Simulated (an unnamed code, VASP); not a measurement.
## CsPbCl3 in VASP and in the unnamed code

File INCAR:

```
SYSTEM = CsPbCl3
  PREC = Accurate
  ENCUT = 520
  EDIFF = 1E-6
  ISMEAR = 0
  SIGMA = 0.05
  LREAL = .FALSE.
  LASPH = .TRUE.
  NELM = 60
  ALGO = Normal
  ISIF = 2
  LWAVE = .FALSE.
  LCHARG = .FALSE.
  GGA = PE
  NBANDS = 30
```

KPOINTS

```
regular mesh
0
G
  6 6 6
  0 0 0
```

The input POSCAR:

```
CsPbCl3
1.0
    5.9315885975      1.4828971494      1.4828971494
    1.4828971494      5.9315885975      1.4828971494
    1.4828971494      1.4828971494      5.9315885975
Cs Pb Cl
1 1 3
Direct
    0.0000000000      0.0000000000      0.0000000000
    0.5000000000      0.5000000000      0.5000000000
    0.0000000000      0.5000000000      0.5000000000
    0.5000000000      0.0000000000      0.5000000000
    0.5000000000      0.5000000000      0.0000000000
```

Input for the unnamed code:

```yaml
crystal:
  lattice:
    - [5.9315885975, 1.4828971494, 1.4828971494]
    - [1.4828971494, 5.9315885975, 1.4828971494]
    - [1.4828971494, 1.4828971494, 5.9315885975]
  atoms:
    - { symbol: Cs, position: [0.0, 0.0, 0.0] }
    - { symbol: Pb, position: [0.5, 0.5, 0.5] }
    - { symbol: Cl, position: [0.0, 0.5, 0.5] }
    - { symbol: Cl, position: [0.5, 0.0, 0.5] }
    - { symbol: Cl, position: [0.5, 0.5, 0.0] }
basis:
  ecutwfc: 420
kpoints:
  mp_grid: { grid: [6, 6, 6] }
hamiltonian:
  xc: pbe
scf:
  occupations: { method: gaussian, width: 0.05 }
output:
  forces: true
  stress: true
  eigenvalues: true
```

Alike in both runs: task single point; functional PBE; k mesh 6 × 6 × 6; occupations gaussian, width 0.05 eV; no spin polarisation.

```csv
,VASP,unnamed code
version,VASP 6.6.1,unnamed code
potentials or method,"VASP PAW PBE potentials, release 64 (Cs_sv, Pb_d, Cl)","scalar-relativistic, plane waves, PAW"
plane-wave cutoff (eV),520,420
valence electrons in the cell,44,44
```

|  | VASP | unnamed code | unnamed code less VASP |
| --- | --- | --- | --- |
| gap on the k mesh at the Fermi level (eV) | 0.50 | 0.50 | -0.001 |
| least direct gap on the mesh (eV) | 0.50 | 0.50 | -0.001 |
| pressure (GPa) | 3.3 | 3.3 | -0.02 |
| traceless stress, the component that is largest in VASP (GPa) | -6.18 | -6.14 | +0.041 |

With one functional, cell and mesh, what is left measures potentials, basis and numerics.

Neither program's run includes spin-orbit coupling.

Cost of the runs:

- unnamed code: 11 s of wall time on 1 thread of an Arm Neoverse V1, started by `dft run input.yaml --threads 1 --pin off --max-ram 2560MiB --backend cpu --events-out ev --progress --plain --runs-dir out`.

Each run was timed once on a host shared with other jobs, which can slow it. A run may also have computed things that aren't shown. The unnamed code was a development build.
